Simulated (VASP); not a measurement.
A run of VASP 6.6.1 is set up as follows.

File INCAR:

```
  PREC = Accurate
  ENCUT = 520
  EDIFF = 1E-6
  ISMEAR = 0
  SIGMA = 0.15
  LREAL = False
  LASPH = True
  NELM = 80
  ALGO = Fast
  ISIF = 2
  LWAVE = False
  LCHARG = False
  GGA = PS
  NBANDS = 30
```

File KPOINTS:

```
Automatic mesh
0
Gamma
  10 10 10
```

The input POSCAR:

```
ScAl3
1.0
   -4.0712986161      0.0000000000     -4.0712986161
    0.0000000000     -4.0712986161     -4.0712986161
   -4.0712986161     -4.0712986161      0.0000000000
Sc Al
2 6
Direct
    0.0000000000      0.0000000000      0.0000000000
    0.5000000000      0.5000000000      0.5000000000
    0.0073686563      0.4926313437      0.4926313437
    0.4926313437      0.0073686563      0.0073686563
    0.0073686563      0.4926313437      0.0073686563
    0.4926313437      0.0073686563      0.4926313437
    0.5147373125      0.5147373125     -0.0147373125
    0.9852626875      0.9852626875      0.5147373125
```

Potentials or basis: VASP PAW PBE potentials, release 64 (Sc_sv, Al).

Run with:

```bash
$ cat potpaw_PBE.64/Sc_sv/POTCAR potpaw_PBE.64/Al/POTCAR > POTCAR
$ mpirun -np 1 vasp_std > vasp.out
```

Question: Predict the band gap on the k mesh.

Answer: Zero (bands 20 and 21 overlap by 2.73 eV).

Question: Predict the largest force.

Answer: 0.273 eV/Å.

Question: Estimate the pressure.

Answer: 0.3 GPa.

Stress tensor (GPa, compression positive):
```
0.41 0.00 0.00
0.00 0.41 0.00
0.00 0.00 0.09
```

Caveat: the cell differs from its parent crystal (atoms displaced along a vibrational mode); the PAW data sets were made with another functional, which shifts forces and pressure a little.

Run time: the PBEsol single point behind this (8 atoms in its input) took 14 min of wall time on one MPI rank of Intel Xeon Platinum 8488C (Sapphire Rapids). The host was shared, so the time is rough.
